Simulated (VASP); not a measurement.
# Ta4GaSe8 in VASP: further runs, part 2 of 2

VASP 6.6.1. Earlier steps stand in the parts before.

## (3) Single point, PBE

INCAR

```
PREC = Accurate
ENCUT = 400
EDIFF = 1E-6
ISMEAR = -1
SIGMA = 0.05
LREAL = F
LASPH = T
NELM = 120
ALGO = Normal
ISIF = 2
LWAVE = F
LCHARG = F
GGA = PE
NBANDS = 64
GGA_COMPAT = F
```

KPOINTS

```
Automatic mesh
0
Gamma
  3 2 2
```

POSCAR

```
Ta4GaSe8
1.0
    5.3771750000      0.3097510000      0.8413250000
   -0.0861320000      8.1537690000     -1.6175650000
    0.1255940000     -0.7388350000      7.0667540000
Ga Ta Se
1 4 8
Direct
    0.1015886967      0.0823177171      0.2975141271
    0.5779046695      0.5153772871      0.7430047254
    0.5141118067      0.0368360882      0.9849324953
    0.0034559127      0.7807054837      0.9562373786
    0.2237893129      0.4403819707      0.2778371681
    0.0158232160      0.1498385371      0.9549237325
    0.5183847853      0.0054570742      0.3971075111
    0.2482856378      0.7828783981      0.5383263351
    0.8037773400      0.1426304326      0.6575682449
    0.7433409823      0.8020460452      0.5963683269
    0.7189752966      0.3145419184      0.2961059783
    0.6701360809      0.6219695497      0.2050137781
    0.0558851405      0.4017502917      0.7934485401
```

Potentials or basis: VASP PAW PBE potentials, release 64 (Ga_d, Ta_pv, Se).

Launch:

```
$ cat potpaw_PBE.64/Ga_d/POTCAR potpaw_PBE.64/Ta_pv/POTCAR potpaw_PBE.64/Se/POTCAR > POTCAR
$ mpirun -np 1 vasp_std > vasp.out
```

OUTCAR:

```text
PREC = Accurate
   ENCUT = 400
   EDIFF = 1E-6
   ISMEAR = -1
   LREAL = F
   LASPH = T
   NELM = 120
   ISIF = 2
   GGA = PE

 ion  position               nearest neighbor table
   1  0.102  0.082  0.298-   7 2.61   9 2.70   6 2.76   3 2.82  11 2.82   4 3.05   5 3.10
   2  0.578  0.515  0.743-  13 2.87  10 2.97  13 3.01  11 3.08   9 3.16   4 3.45
   3  0.514  0.037  0.985-   1 2.82   6 2.90   6 2.92  10 2.93   9 2.95   7 3.02  11 3.06   4 3.33
                             4 3.53   5 3.57
   4  0.003  0.781  0.956-  12 2.93  13 3.01   8 3.05   1 3.05   6 3.07  10 3.17   3 3.33   2 3.45
                             3 3.53
   5  0.224  0.440  0.278-  11 2.92   8 2.92  12 2.94  11 2.96   1 3.10   6 3.17   3 3.57
   6  0.016  0.150  0.955-   9 2.56  11 2.65  13 2.67   1 2.76   3 2.90   3 2.92   4 3.07   5 3.17

   7  0.518  0.005  0.397-   1 2.61   9 2.63   8 2.70   3 3.02
   8  0.248  0.783  0.538-   7 2.70  10 2.71   5 2.92   4 3.05
   9  0.804  0.143  0.658-   6 2.56  13 2.60   7 2.63   1 2.70  10 2.77   3 2.95   2 3.16
  10  0.743  0.802  0.596-   8 2.71   9 2.77   3 2.93   2 2.97   4 3.17
  11  0.719  0.315  0.296-   6 2.65   1 2.82   5 2.92   5 2.96   3 3.06   2 3.08
  12  0.670  0.622  0.205-   4 2.93   5 2.94
  13  0.056  0.402  0.793-   9 2.60   6 2.67   2 2.87   4 3.01   2 3.01

  LATTYP: Found a triclinic cell.
 ALAT       =     8.2118573924
 B/A-ratio  =     0.6638451935
 C/A-ratio  =     1.0123306814
 COS(alpha) =     0.0154815157
 COS(beta)  =     0.2661296095
 COS(gamma) =     0.5210604153

  Lattice vectors:

 A1 = (  -5.2515810000,  -1.0485860000,   6.2254290000)
 A2 = (  -5.3771750000,  -0.3097510000,  -0.8413250000)
 A3 = (   0.0861320000,  -8.1537690000,   1.6175650000)

Analysis of symmetry for initial positions (statically):
=====================================================================
 Subroutine PRICEL returns:
 Original cell was already a primitive cell.

 Routine SETGRP: Setting up the symmetry group for a
 triclinic supercell.

 Subroutine GETGRP returns: Found  1 space group operations
 (whereof  1 operations were pure point group operations)
 out of a pool of  2 trial point group operations.

The static configuration has the point symmetry C_1 .

Analysis of symmetry for dynamics (positions and initial velocities):
=====================================================================
 Subroutine PRICEL returns:
 Original cell was already a primitive cell.

 Routine SETGRP: Setting up the symmetry group for a
 triclinic supercell.

 Subroutine GETGRP returns: Found  1 space group operations
 (whereof  1 operations were pure point group operations)
 out of a pool of  2 trial point group operations.

The dynamic configuration has the point symmetry C_1 .

 Subroutine INISYM returns: Found  1 space group operations
 (whereof  1 operations are pure point group operations),
 and found     1 'primitive' translations

----------------------------------------------------------------------------------------

                                     Primitive cell

  volume of cell :     302.7277

  direct lattice vectors                    reciprocal lattice vectors
     5.377175000  0.309751000  0.841325000     0.186390483  0.001339544 -0.003172577
    -0.086132000  8.153769000 -1.617565000    -0.009284034  0.125173563  0.013252001
[... 77 lines left out ...]
   ions per type =               1   4   8
   NGX,Y,Z   is equivalent  to a cutoff of  10.98, 10.80, 11.23 a.u.
   NGXF,Y,Z  is equivalent  to a cutoff of  21.96, 21.60, 22.46 a.u.
 SYSTEM =  unknown system
   PREC   = accura    normal or accurate (medium, high low for compatibility)
   ISTART =      0    job   : 0-new  1-cont  2-samecut
   ICHARG =      2    charge: 1-file 2-atom 10-const
   ISPIN  =      1    spin polarized calculation?
   LNONCOLLINEAR =      F non collinear calculations
   LSORBIT =      F    spin-orbit coupling
   LASPH  =      T    aspherical Exc in radial PAW
   ENCUT  =  400.0 eV  29.40 Ry    5.42 a.u.   8.89 13.56 11.59*2*pi/ulx,y,z
   NELM   =    120;   NELMIN=  2; NELMDL= -5     # of ELM steps
   EDIFF  = 0.1E-05   stopping-criterion for ELM
   LREAL  =      F    real-space projection
   EDIFFG = 0.1E-04   stopping-criterion for IOM
   NSW    =      0    number of steps for IOM
   IBRION =     -1    ionic relax: 0-MD 1-quasi-New 2-CG
   NFREE  =      0    steps in history (QN), initial steepest desc. (CG)
   ISIF   =      2    stress and relaxation
   ISYM   =      2    0-nonsym 1-usesym 2-fastsym
   POTIM  = 0.5000    time-step for ionic-motion
   TEBEG  =    0.0;   TEEND  =   0.0 temperature during run
   PSTRESS=    0.0 pullay stress
   NELECT =     105.0000    total number of electrons
   NUPDOWN=      -1.0000    fix difference up-down
   EMIN   =  10.00;   EMAX   =-10.00  energy-range for DOS
   EFERMI =   0.00;   METHOD = LEGACY
   ISMEAR =    -1;   SIGMA  =   0.05  broadening in eV -4-tet -1-fermi 0-gaus
   EFERMI_NEDOS =   21; number of points for ismear=-14 and -15
   IALGO  =     38    algorithm
   IMIX   =      4    mixing-type and parameters
     AMIX     =   0.40;   BMIX     =  1.00
     AMIX_MAG =   1.60;   BMIX_MAG =  1.00
  volume/ion in A,a.u.               =      23.29       157.15
  Fermi-wavevector in a.u.,A,eV,Ry     =   1.150237  2.173632 18.001111  1.323044
  Thomas-Fermi vector in A             =   2.286902
   LORBIT       =      0    0 simple, 1 ext, 2 COOP (PROOUT), +10 PAW based schemes
   GGA     = PE    functional components
   LHFCALC =     F    Hartree Fock is set to
   AEXX    =    0.0000 exact exchange contribution
   IVDW    =     0    specifies the selected vdW correction
   LEPSILON=     F    determine dielectric tensor
   LRPA    =     F    only Hartree local field effects (RPA)
 non-spin polarized calculation
  energy-cutoff  :      400.00
  volume of cell :      302.73
 maximum number of plane-waves:      5513
 NGX is ok and might be reduce to    36

 number of electron     105.0000008 magnetization

 Free energy of the ion-electron system (eV)
  ---------------------------------------------------
  ext. energy  EPLUGINS =         0.00000000
  ---------------------------------------------------
  free energy    TOTEN  =       -68.65607315 eV

  energy without entropy =      -68.55085262  energy(sigma->0) =      -68.60346288

 E-fermi :   4.6327     XC(G=0): -10.2708

 val. band max:        4.6198908695   @ k =   0.3333   0.0000  -0.0000
 cond. band min:       4.6398116446   @ k =   0.3333  -0.0000   0.5000
 fundamental gap:      0.0199207751
 Fermi energy:         4.6327118062

 k-point     1 :       0.0000    0.0000    0.0000
  band No.  band energies     occupation
      1     -31.3045      2.00000
      2     -31.2440      2.00000
      3     -31.1961      2.00000
      4     -31.1893      2.00000
      5     -31.1684      2.00000
      6     -31.0958      2.00000
[... 525 lines left out ...]
     63       5.9397      0.00000
     64       6.0751      0.00000

------------------------ aborting loop because EDIFF is reached ----------------------------------------

  FORCE on cell =-STRESS in cart. coord.  units (eV):
  Direction    XX          YY          ZZ          XY          YZ          ZX
  --------------------------------------------------------------------------------------
  -------------------------------------------------------------------------------------
  Total      -19.7137936    -15.2565954    -11.3178697     -1.1785384     -2.5946258     -0.6803528
  in kB     -104.3346576    -80.7450708    -59.8994837     -6.2373791    -13.7319789     -3.6007466
  external PRESSURE =     -81.6597374 kB  Pullay stress =       0.0000000 kB

 VOLUME and BASIS-vectors are now :
 -----------------------------------------------------------------------------
  energy-cutoff  :      400.00
  volume of cell :      302.73
      direct lattice vectors                 reciprocal lattice vectors
     5.377175000  0.309751000  0.841325000     0.186390483  0.001339544 -0.003172577
    -0.086132000  8.153769000 -1.617565000    -0.009284034  0.125173563  0.013252001
     0.125594000 -0.738835000  7.066754000    -0.024315619  0.028492485  0.144918748

 POSITION                                       TOTAL-FORCE (eV/Angst)
 -----------------------------------------------------------------------------------
      0.57654      0.48285      2.05477         0.483592     -0.313341     -0.114604
      3.15642      3.83232      4.90318         0.370277      0.736721      0.109501
      2.88500     -0.26810      7.33323         0.687299     -0.377033      0.535251
      0.07144      5.66026      5.49756        -0.486582      0.295053     -1.177303
      1.20032      3.45482      1.43934         0.554476     -0.143376     -0.170332
      0.19211      0.52112      6.51915         2.093939     -2.320130      0.214748
      2.83685     -0.08833      3.23356        -0.248843      0.470561     -2.131761
      1.33525      6.06258      2.74675        -1.593629     -2.129774      1.005598
      4.39235      0.92611      5.09240        -2.057626      0.833383     -0.312201
      4.00289      6.32933      3.54242        -0.200462     -1.963779      3.150096
      3.87615      2.56863      2.18861        -1.574767      1.289204      2.080601
      3.57562      5.12750      1.00651         0.448004     -0.087173     -2.179517
      0.36555      2.70686      5.00427         1.524322      3.709684     -1.010076
 -----------------------------------------------------------------------------------
    total drift:                                0.001961     -0.000135      0.000225

  FREE ENERGIE OF THE ION-ELECTRON SYSTEM (eV)
  ---------------------------------------------------
  free  energy   TOTEN  =       -68.6560731477 eV

  energy  without entropy=      -68.5508526205  energy(sigma->0) =      -68.60346288
```

Wall time 3.1 min (1 thread of Intel Xeon 8481C, shared host); peak memory 0.34 GiB.

Results:

| Item | Value |
| --- | --- |
| Free energy | -68.6561 eV |
| Pressure | -8.2 GPa |
| Largest force | 4.136 eV/Å |
| Band gap on the k mesh | zero (an odd number of electrons rules out a gap without spin polarisation) |

Forces on the atoms (eV/Å):
```
Ga   0.484 -0.313 -0.115
Ta   0.370  0.737  0.110
Ta   0.687 -0.377  0.535
Ta  -0.487  0.295 -1.177
Ta   0.554 -0.143 -0.170
Se   2.094 -2.320  0.215
Se  -0.249  0.471 -2.132
Se  -1.594 -2.130  1.006
Se  -2.058  0.833 -0.312
Se  -0.200 -1.964  3.150
Se  -1.575  1.289  2.081
Se   0.448 -0.087 -2.180
Se   1.524  3.710 -1.010
```

Stress tensor (GPa, compression positive):
```
-10.43  -0.62  -0.36
 -0.62  -8.07  -1.37
 -0.36  -1.37  -5.99
```

Levels at points of the mesh, in eV from the Fermi level:
```csv
k point,band 49,band 50,band 51,band 52,band 53,band 54,band 55,band 56
"(0.00, 0.00, 0.00)",-0.49,-0.43,-0.33,-0.16,-0.04,0.13,0.31,0.42
"(0.00, 0.50, 0.00)",-0.77,-0.62,-0.46,-0.20,0.04,0.26,0.33,0.43
"(0.00, 0.00, 0.50)",-0.67,-0.51,-0.30,-0.11,0.16,0.28,0.40,0.48
"(0.00, 0.50, 0.50)",-0.71,-0.54,-0.45,-0.19,-0.03,0.20,0.40,0.69
```

Caveat: the k points lie up to 0.47 Å⁻¹ apart, too coarse for converged energies and pressures of a metal; spin-orbit coupling is left out, which moves the levels of the heavy elements; an odd number of electrons without spin polarisation forces a metal; a magnetic or distorted state may lie lower.

## (4) Single point, PBE

INCAR

```
PREC = Accurate ; ENCUT = 400
EDIFF = 1E-6 ; ISMEAR = -1
SIGMA = 0.05 ; LREAL = F
LASPH = T ; NELM = 120
ALGO = Normal ; ISIF = 2
LWAVE = F ; LCHARG = F
GGA = PE ; NBANDS = 64
GGA_COMPAT = F
```

KPOINTS

```
regular mesh
0
Gamma
  3 2 2
```

POSCAR

```
Ta4GaSe8
1.0
    5.3771750000      0.3097510000      0.8413250000
   -0.0861320000      8.1537690000     -1.6175650000
    0.1255940000     -0.7388350000      7.0667540000
Ga Ta Se
1 4 8
Direct
    0.1164622019      0.0853990083      0.2987718102
    0.5813606454      0.5157089284      0.7477197406
    0.5089689396      0.0373021007      0.9827368095
    0.0001368048      0.7825266586      0.9591139917
    0.2251196365      0.4404117144      0.2792956705
    0.0123644252      0.1432369943      0.9500582090
    0.5232543791      0.0058760470      0.3943241688
    0.2480613858      0.7783010676      0.5370013334
    0.8017583523      0.1444042537      0.6585494445
    0.7405542990      0.8000774203      0.6022358195
    0.7172723978      0.3200064334      0.2950745146
    0.6703744735      0.6159347643      0.1934314840
    0.0562584752      0.4044864567      0.7913718907
```

Launch:

```
$ cat potpaw_PBE.64/Ga_d/POTCAR potpaw_PBE.64/Ta_pv/POTCAR potpaw_PBE.64/Se/POTCAR > POTCAR
$ mpirun -np 1 vasp_std > vasp.out
```

It took 2.5 min on 1 thread of Intel Xeon 8481C, shared host; peak memory 0.34 GiB.

Results (log left out):

- Free energy: -69.3326 eV
- Pressure: -8.3 GPa
- Largest force: 4.032 eV/Å
- Band gap on the k mesh: zero (an odd number of electrons rules out a gap without spin polarisation)

Forces on the atoms (eV/Å):
```
Ga   0.143 -0.159 -0.046
Ta   0.491  0.738  0.253
Ta   0.792 -0.426  0.412
Ta  -0.495  0.348 -1.299
Ta   0.587 -0.097 -0.122
Se   1.993 -2.214  0.402
Se  -0.040  0.326 -2.069
Se  -1.458 -2.102  0.876
Se  -2.105  0.743 -0.470
Se  -0.292 -1.891  3.042
Se  -1.377  1.041  2.096
Se   0.167  0.114 -2.130
Se   1.594  3.581 -0.945
```

Stress tensor (GPa, compression positive):
```
-10.35  -0.52  -0.21
 -0.52  -8.12  -1.26
 -0.21  -1.26  -6.46
```

Levels at points of the mesh, in eV from the Fermi level:
```csv
k point,band 50,band 51,band 52,band 53,band 54,band 55
"(0.00, 0.00, 0.00)",-0.40,-0.37,-0.21,-0.01,0.16,0.30
"(0.00, 0.50, 0.00)",-0.62,-0.49,-0.23,0.03,0.30,0.32
"(0.00, 0.00, 0.50)",-0.55,-0.33,-0.12,0.13,0.25,0.38
"(0.00, 0.50, 0.50)",-0.54,-0.44,-0.22,-0.03,0.16,0.43
```

Caveat: the k points lie up to 0.47 Å⁻¹ apart, too coarse for converged energies and pressures of a metal; spin-orbit coupling is left out, which moves the levels of the heavy elements; an odd number of electrons without spin polarisation forces a metal; a magnetic or distorted state may lie lower.

## (5) The runs side by side

```tsv
cell	gap on the mesh (eV)	pressure (GPa)	largest force (eV/Å)
as given, atomic positions A	none	-8.0	4.12
as given, atomic positions B	none	-8.2	4.14
as given, atomic positions C	none	-8.3	4.03
```

Alike in all rows: task single point; level PBE; potentials or basis VASP PAW PBE potentials, release 64 (Ga_d, Ta_pv, Se); no spin polarisation; k mesh 3 × 2 × 2; cutoff (eV) 400; smearing fermi-dirac 0.05 eV.

Caveats: all runs use coarse meshes; spin-orbit coupling is left out, which moves the levels of the heavy elements; an odd number of electrons without spin polarisation forces a metal; a magnetic or distorted state may lie lower.

Total energies depend on the potentials used, so only differences within one code and one set of settings carry meaning.

The gap in the log of VASP goes by the Fermi energy; the results here count the filled bands.